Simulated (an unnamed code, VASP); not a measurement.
# Two plane-wave programs on PbSe

```
CELL_PARAMETERS angstrom
3.78432 0.00000 0.00000
0.00000 3.78432 0.00000
0.00000 0.00000 3.78432
ATOMIC_POSITIONS crystal
Pb 0.00000 0.00000 0.00000
Se 0.50000 0.50000 0.50000
```

Alike in both runs: task relaxation of cell and atoms; functional PBEsol-based screened hybrid with a share of 0.25 of exact exchange and HFSCREEN = 0.207; k mesh 4 × 4 × 4; occupations fermi-dirac, width 0.05 eV; no spin polarisation.

|  | VASP | unnamed code |
| --- | --- | --- |
| version | VASP 6.6.1 | unnamed code |
| potentials or method | VASP PAW PBE potentials, release 64 (Pb_d, Se) | unnamed-code PAW |
| plane-wave cutoff (eV) | 600 | 420 |
| valence electrons in the cell | 20 | 30 |

```csv
,VASP,unnamed code,unnamed code less VASP
"gap on the k mesh at the Fermi level, each at its own relaxed structure (eV)",none,none,-
relaxed volume (Å³/atom),25.39,25.44,+0.046
relaxed length of the cell vector where the two differ most in proportion (Å),3.703,3.705,+0.0022
```

VASP's potentials were made for PBE, not for PBEsol-based screened hybrid. A gap of «none» marks a metal or a gap that the smearing closes. VASP's potentials hold 20 valence electrons a cell and the unnamed code's 30, so a difference there can come from the potentials and not from the codes.

The k mesh is coarse, so the values compare programs but aren't converged. Spin-orbit coupling is off throughout. Noted on the unnamed code's run: the plane-wave basis is chosen anew once the cell has moved, so the energies of steps on either side of that aren't comparable.

Cost of the runs:

- unnamed code: 52 s of wall time on 1 NVIDIA H100 GPU, with 2 threads of an AMD EPYC 7R13 (Zen 3).

Each run was timed once on a host shared with other jobs, which can slow it. The unnamed code's time covers its whole relaxation, of 4 steps. The unnamed code was a development build. These times show the scale of the cost.
